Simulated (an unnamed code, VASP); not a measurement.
**Te in VASP and in the unnamed code**

```
Te
1.0
     3.39927   -2.24666    0.00000
     3.39927    2.24666    0.00000
     0.00000    0.00000    9.16467
Te
4
Cartesian
  3.3993 -1.5727 1.0723
  3.3993 -0.6740 5.6546
  3.3993 1.5727 8.0924
  3.3993 0.6740 3.5101
```

Alike in both runs: task single point; functional PBEsol; k mesh 6 × 6 × 2; occupations gaussian, width 0.1 eV; no spin polarisation.

|  | VASP | unnamed code |
| --- | --- | --- |
| version | VASP 6.6.1 | unnamed code |
| potentials or method | VASP PAW PBE potentials, release 64 (Te) | scalar-relativistic, plane waves, PAW |
| plane-wave cutoff (eV) | 520 | 420 |
| valence electrons in the cell | 24 | 64 |

```tsv
	VASP	unnamed code	unnamed code less VASP
gap on the k mesh at the Fermi level (eV)	none	none	-
pressure (GPa)	1.6	1.4	-0.14
traceless stress, the component that is largest in VASP (GPa)	4.15	3.98	-0.169
rms of the force components (eV/Å)	1.097	1.052	-0.0451
```

VASP's potentials were made for PBE, not for PBEsol. Atom by atom the forces differ by 0.045 eV/Å (rms over components). A gap of «none» marks a metal or a gap that the smearing closes. VASP's potentials hold 24 valence electrons a cell and the unnamed code's 64, so a difference there can come from the potentials and not from the codes.

Neither program's run includes spin-orbit coupling.
